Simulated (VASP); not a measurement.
# RaSi (Pm-3m) in VASP: notebook

Runs on RaSi. Level: PBEsol. Tasks: single point.

Everything below comes from runs of VASP 6.6.1. Logs are shortened: lines on timing, memory, paths and dates and some standing lists are left out, and cuts for length are marked.

## (1) The cell of the first run

It takes space group Pm-3m (No. 221, cubic). The conventional cell has a = 4.101 Å, b = 4.101 Å, c = 4.101 Å, α = 90.00°, β = 90.00°, γ = 90.00°. Ra (site symmetry m-3m) has 8 Si at 3.55 Å and 6 Ra at 4.10 Å within 4.7 Å. Si (site symmetry m-3m) has 8 Ra at 3.55 Å and 6 Si at 4.10 Å within 4.7 Å.

## (2) Single point, PBEsol (34.48 Å³/atom)

Contents of INCAR:

```
SYSTEM = RaSi
PREC = Accurate
ENCUT = 500
EDIFF = 1E-6
ISMEAR = 0
SIGMA = 0.05
LREAL = .False.
LASPH = .True.
NELM = 120
ALGO = Normal
ISIF = 2
LWAVE = .False.
LCHARG = .False.
GGA = PS
NBANDS = 14
GGA_COMPAT = .False.
```

Contents of KPOINTS:

```
regular mesh
0
Gamma
  4 4 4
  0 0 0
```

Contents of POSCAR:

```
RaSi
1.0
    4.1009517317      0.0000000000      0.0000000000
    0.0000000000      4.1009517317      0.0000000000
    0.0000000000      0.0000000000      4.1009517317
Ra Si
1 1
Direct
    0.0000000000      0.0000000000      0.0000000000
    0.5000000000      0.5000000000      0.5000000000
```

Potentials or basis: VASP PAW PBE potentials, release 64 (Ra_sv, Si).

Launch:

```bash
cat potpaw_PBE.64/Ra_sv/POTCAR potpaw_PBE.64/Si/POTCAR > POTCAR
mpirun -np 1 vasp_std > vasp.out
```

OUTCAR:

```text
SYSTEM = RaSi
   PREC = Accurate
   ENCUT = 500
   EDIFF = 1E-6
   ISMEAR = 0
   LREAL = .False.
   LASPH = .True.
   NELM = 120
   ISIF = 2
   GGA = PS

 ion  position               nearest neighbor table
   1  0.000  0.000  0.000-
   2  0.500  0.500  0.500-

  LATTYP: Found a simple cubic cell.
 ALAT       =     4.1009517317

  Lattice vectors:

 A1 = (   4.1009517317,   0.0000000000,   0.0000000000)
 A2 = (   0.0000000000,   4.1009517317,   0.0000000000)
 A3 = (   0.0000000000,   0.0000000000,   4.1009517317)

Analysis of symmetry for initial positions (statically):
=====================================================================
 Subroutine PRICEL returns:
 Original cell was already a primitive cell.

 Routine SETGRP: Setting up the symmetry group for a
 simple cubic supercell.

 Subroutine GETGRP returns: Found 48 space group operations
 (whereof 48 operations were pure point group operations)
 out of a pool of 48 trial point group operations.

The static configuration has the point symmetry O_h .

Analysis of symmetry for dynamics (positions and initial velocities):
=====================================================================
 Subroutine PRICEL returns:
 Original cell was already a primitive cell.

 Routine SETGRP: Setting up the symmetry group for a
 simple cubic supercell.

 Subroutine GETGRP returns: Found 48 space group operations
 (whereof 48 operations were pure point group operations)
 out of a pool of 48 trial point group operations.

The dynamic configuration has the point symmetry O_h .

 Subroutine INISYM returns: Found 48 space group operations
 (whereof 48 operations are pure point group operations),
 and found     1 'primitive' translations

----------------------------------------------------------------------------------------

                                     Primitive cell

  volume of cell :      68.9690

  direct lattice vectors                    reciprocal lattice vectors
     4.100951732  0.000000000  0.000000000     0.243845835  0.000000000  0.000000000
     0.000000000  4.100951732  0.000000000     0.000000000  0.243845835  0.000000000
     0.000000000  0.000000000  4.100951732     0.000000000  0.000000000  0.243845835

  length of vectors
     4.100951732  4.100951732  4.100951732     0.243845835  0.243845835  0.243845835

  position of ions in fractional coordinates (direct lattice)
     0.000000000  0.000000000  0.000000000
     0.500000000  0.500000000  0.500000000

  ion indices of the primitive-cell ions
   primitive index   ion index
                 1           1
                 2           2

----------------------------------------------------------------------------------------

 KPOINTS: regular mesh

Automatic generation of k-mesh.
 Grid dimensions read from file:
 generate k-points for:    4    4    4

 Generating k-lattice:

  Cartesian coordinates                     Fractional coordinates (reciprocal lattice)
     0.060961459  0.000000000  0.000000000     0.250000000  0.000000000  0.000000000
     0.000000000  0.060961459  0.000000000     0.000000000  0.250000000  0.000000000
     0.000000000  0.000000000  0.060961459     0.000000000  0.000000000  0.250000000

  Length of vectors
     0.060961459  0.060961459  0.060961459

  Shift w.r.t. Gamma in fractional coordinates (k-lattice)
     0.000000000  0.000000000  0.000000000

 Subroutine IBZKPT returns following result:
 ===========================================

 Found     10 irreducible k-points:

 Following reciprocal coordinates:
            Coordinates               Weight
  0.000000  0.000000  0.000000      1.000000
  0.250000  0.000000  0.000000      6.000000
  0.500000  0.000000  0.000000      3.000000
  0.250000  0.250000  0.000000     12.000000
  0.500000  0.250000  0.000000     12.000000
  0.500000  0.500000  0.000000      3.000000
  0.250000  0.250000  0.250000      8.000000
  0.500000  0.250000  0.250000     12.000000
  0.500000  0.500000  0.250000      6.000000
  0.500000  0.500000  0.500000      1.000000
   k-points           NKPTS =     10   k-points in BZ     NKDIM =     10   number of bands    NBANDS=     14
   number of dos      NEDOS =    301   number of ions     NIONS =      2
   total plane-waves  NPLWV =  27000
   dimension x,y,z NGX =    30 NGY =   30 NGZ =   30
   dimension x,y,z NGXF=    60 NGYF=   60 NGZF=   60
   ions per type =               1   1
   NGX,Y,Z   is equivalent  to a cutoff of  12.16, 12.16, 12.16 a.u.
   NGXF,Y,Z  is equivalent  to a cutoff of  24.32, 24.32, 24.32 a.u.
 SYSTEM =  RaSi
   PREC   = accura    normal or accurate (medium, high low for compatibility)
   ISTART =      0    job   : 0-new  1-cont  2-samecut
   ICHARG =      2    charge: 1-file 2-atom 10-const
   ISPIN  =      1    spin polarized calculation?
   LNONCOLLINEAR =      F non collinear calculations
   LSORBIT =      F    spin-orbit coupling
   LASPH  =      T    aspherical Exc in radial PAW
   ENCUT  =  500.0 eV  36.75 Ry    6.06 a.u.   7.48  7.48  7.48*2*pi/ulx,y,z
   NELM   =    120;   NELMIN=  2; NELMDL= -5     # of ELM steps
   EDIFF  = 0.1E-05   stopping-criterion for ELM
   LREAL  =      F    real-space projection
   EDIFFG = 0.1E-04   stopping-criterion for IOM
   NSW    =      0    number of steps for IOM
   IBRION =     -1    ionic relax: 0-MD 1-quasi-New 2-CG
   NFREE  =      0    steps in history (QN), initial steepest desc. (CG)
   ISIF   =      2    stress and relaxation
   ISYM   =      2    0-nonsym 1-usesym 2-fastsym
   POTIM  = 0.5000    time-step for ionic-motion
   TEBEG  =    0.0;   TEEND  =   0.0 temperature during run
   PSTRESS=    0.0 pullay stress
   NELECT =      14.0000    total number of electrons
   NUPDOWN=      -1.0000    fix difference up-down
   EMIN   =  10.00;   EMAX   =-10.00  energy-range for DOS
   EFERMI =   0.00;   METHOD = LEGACY
   ISMEAR =     0;   SIGMA  =   0.05  broadening in eV -4-tet -1-fermi 0-gaus
   EFERMI_NEDOS =   21; number of points for ismear=-14 and -15
   IALGO  =     38    algorithm
   IMIX   =      4    mixing-type and parameters
     AMIX     =   0.40;   BMIX     =  1.00
     AMIX_MAG =   1.60;   BMIX_MAG =  1.00
  volume/ion in A,a.u.               =      34.48       232.71
  Fermi-wavevector in a.u.,A,eV,Ry     =   0.962128  1.818158 12.594781  0.925690
  Thomas-Fermi vector in A             =   2.091560
   LORBIT       =      0    0 simple, 1 ext, 2 COOP (PROOUT), +10 PAW based schemes
   GGA     = PS    functional components
   LHFCALC =     F    Hartree Fock is set to
   AEXX    =    0.0000 exact exchange contribution
   IVDW    =     0    specifies the selected vdW correction
   LEPSILON=     F    determine dielectric tensor
   LRPA    =     F    only Hartree local field effects (RPA)
 non-spin polarized calculation
 Gauss-broadening in eV      SIGMA  =   0.05
  energy-cutoff  :      500.00
  volume of cell :       68.97
 maximum number of plane-waves:      1763
 NGX is ok and might be reduce to    30
   NGX = 15   NGY = 15   NGZ = 15

 number of electron      13.9999998 magnetization

 Free energy of the ion-electron system (eV)
  ---------------------------------------------------
  ext. energy  EPLUGINS =         0.00000000
  ---------------------------------------------------
  free energy    TOTEN  =        -7.20588726 eV

  energy without entropy =       -7.20106573  energy(sigma->0) =       -7.20347650

 E-fermi :   4.1178     XC(G=0):  -9.2597

 val. band max:        4.1026194033   @ k =   0.2500   0.2500   0.0000
 cond. band min:       4.5883348425   @ k =   0.5000   0.2500   0.2500
 fundamental gap:      0.4857154392
 Fermi energy:         4.1178494610

 k-point     1 :       0.0000    0.0000    0.0000
  band No.  band energies     occupation
      1     -25.4070      2.00000
      2      -6.8846      2.00000
      3      -6.8846      2.00000
      4      -6.8846      2.00000
      5      -3.3094      2.00000
      6       4.9210      0.00000
      7       4.9210      0.00000
      8       5.5004      0.00000
      9       5.5004      0.00000
     10       5.5004      0.00000
     11       7.8910      0.00000
     12      10.1612      0.00000
     13      10.1612      0.00000
     14      10.1612      0.00000

 k-point     2 :       0.2500    0.0000    0.0000
  band No.  band energies     occupation
      1     -25.3863      2.00000
      2      -7.5062      2.00000
      3      -6.8272      2.00000
      4      -6.8272      2.00000
      5      -2.5266      2.00000
      6       2.9445      2.00000
      7       5.0421      0.00000
      8       5.0421      0.00000
      9       5.3441      0.00000
     10       7.0466      0.00000
     11       9.6484      0.00000
     12       9.8997      0.00000
     13      10.0683      0.00000
     14      10.0683      0.00000

 k-point     3 :       0.5000    0.0000    0.0000
  band No.  band energies     occupation
      1     -25.3654      2.00000
      2      -7.9929      2.00000
      3      -6.7684      2.00000
      4      -6.7684      2.00000
      5      -1.6107      2.00000
      6       1.3722      2.00000
      7       4.6138      0.00000
      8       4.6138      0.00000
      9       6.0777      0.00000
     10       8.0601      0.00000
     11      10.3155      0.00000
     12      10.7660      0.00000
     13      10.7660      0.00000
     14      10.8090      0.00000

 k-point     4 :       0.2500    0.2500    0.0000
  band No.  band energies     occupation
      1     -25.3660      2.00000
      2      -7.4624      2.00000
      3      -7.3085      2.00000
      4      -6.7744      2.00000
      5      -2.1723      2.00000
      6       2.7770      2.00000
      7       4.1026      1.33337
      8       5.0710      0.00000
      9       6.4415      0.00000
     10       7.8615      0.00000
     11       8.0934      0.00000
     12       8.5533      0.00000
     13      10.8364      0.00000
     14      11.2352      0.00000

 k-point     5 :       0.5000    0.2500    0.0000
  band No.  band energies     occupation
      1     -25.3456      2.00000
      2      -7.8460      2.00000
      3      -7.2606      2.00000
      4      -6.7204      2.00000
      5      -1.9208      2.00000
      6       2.3393      2.00000
      7       3.9708      1.99997
      8       5.0126      0.00000
      9       6.3961      0.00000
     10       8.6197      0.00000
     11       8.7498      0.00000
     12       9.0425      0.00000
     13       9.2344      0.00000
     14      10.5319      0.00000

 k-point     6 :       0.5000    0.5000    0.0000
  band No.  band energies     occupation
      1     -25.3256      2.00000
      2      -7.6836      2.00000
      3      -7.6836      2.00000
      4      -6.6714      2.00000
      5      -2.2673      2.00000
      6       3.7559      2.00000
      7       3.7559      2.00000
      8       5.1078      0.00000
      9       5.6847      0.00000
     10       7.7337      0.00000
     11       7.7337      0.00000
     12       7.8392      0.00000
     13      11.3144      0.00000
     14      11.3144      0.00000

 k-point     7 :       0.2500    0.2500    0.2500
  band No.  band energies     occupation
      1     -25.3461      2.00000
      2      -7.3981      2.00000
      3      -7.2333      2.00000
      4      -7.2333      2.00000
      5      -2.0057      2.00000
      6       3.4857      2.00000
      7       3.4857      2.00000
      8       3.6819      2.00000
      9       7.5593      0.00000
     10       7.5593      0.00000
     11       8.3419      0.00000
     12       9.9783      0.00000
     13       9.9783      0.00000
     14      10.2402      0.00000

 k-point     8 :       0.5000    0.2500    0.2500
  band No.  band energies     occupation
      1     -25.3260      2.00000
      2      -7.7250      2.00000
      3      -7.2197      2.00000
      4      -7.1552      2.00000
      5      -1.8962      2.00000
      6       2.7227      2.00000
      7       2.9412      2.00000
      8       4.5883      0.00000
      9       6.9168      0.00000
     10       7.6363      0.00000
     11       8.2894      0.00000
     12      11.2279      0.00000
     13      11.2657      0.00000
     14      11.5469      0.00000

 k-point     9 :       0.5000    0.5000    0.2500
  band No.  band energies     occupation
      1     -25.3063      2.00000
      2      -7.5946      2.00000
      3      -7.5946      2.00000
      4      -7.1122      2.00000
      5      -1.9191      2.00000
      6       2.7536      2.00000
      7       2.7536      2.00000
      8       3.4404      2.00000
      9       6.9449      0.00000
     10       8.9917      0.00000
     11       8.9917      0.00000
     12      10.6622      0.00000
     13      11.9477      0.00000
     14      11.9477      0.00000

 k-point    10 :       0.5000    0.5000    0.5000
  band No.  band energies     occupation
      1     -25.2870      2.00000
      2      -7.5012      2.00000
      3      -7.5012      2.00000
      4      -7.5012      2.00000
      5      -1.4279      2.00000
      6       2.0337      2.00000
      7       2.0337      2.00000
      8       2.0337      2.00000
      9      10.0792      0.00000
     10      10.0792      0.00000
     11      10.0792      0.00000
     12      12.8592      0.00000
     13      12.8592      0.00000
     14      12.8592      0.00000

------------------------ aborting loop because EDIFF is reached ----------------------------------------

  FORCE on cell =-STRESS in cart. coord.  units (eV):
  Direction    XX          YY          ZZ          XY          YZ          ZX
  --------------------------------------------------------------------------------------
  -------------------------------------------------------------------------------------
  Total       -0.5654012     -0.5654012     -0.5654012      0.0000000      0.0000000      0.0000000
  in kB      -13.1344927    -13.1344927    -13.1344927      0.0000000      0.0000000      0.0000000
  external PRESSURE =     -13.1344927 kB  Pullay stress =       0.0000000 kB

 VOLUME and BASIS-vectors are now :
 -----------------------------------------------------------------------------
  energy-cutoff  :      500.00
  volume of cell :       68.97
      direct lattice vectors                 reciprocal lattice vectors
     4.100951732  0.000000000  0.000000000     0.243845835  0.000000000  0.000000000
     0.000000000  4.100951732  0.000000000     0.000000000  0.243845835  0.000000000
     0.000000000  0.000000000  4.100951732     0.000000000  0.000000000  0.243845835

 POSITION                                       TOTAL-FORCE (eV/Angst)
 -----------------------------------------------------------------------------------
      0.00000      0.00000      0.00000         0.000000      0.000000      0.000000
      2.05048      2.05048      2.05048         0.000000      0.000000      0.000000
 -----------------------------------------------------------------------------------
    total drift:                                0.000000     -0.000000     -0.000000

  FREE ENERGIE OF THE ION-ELECTRON SYSTEM (eV)
  ---------------------------------------------------
  free  energy   TOTEN  =        -7.2058872647 eV

  energy  without entropy=       -7.2010657340  energy(sigma->0) =       -7.20347650
```

Run time: 10 s. Hardware: 1 thread of Intel Xeon Platinum 8259CL at 2.50GHz (Skylake/Cascade Lake), shared host; peak memory 0.17 GiB.

What came out:

```
Free energy            : -7.2059 eV
Pressure               : -1.3 GPa
Band gap on the k mesh : zero (bands 7 and 8 overlap by 3.01 eV)
```

Caveat: the k points lie up to 0.38 Å⁻¹ apart, too coarse for converged energies and pressures of a metal; the PAW data sets were made with another functional, which shifts forces and pressure a little; spin-orbit coupling is left out, which moves the levels of the heavy elements.

[end of part 1 of 2]

The gap in the log of VASP goes by the Fermi energy; the results here count the filled bands.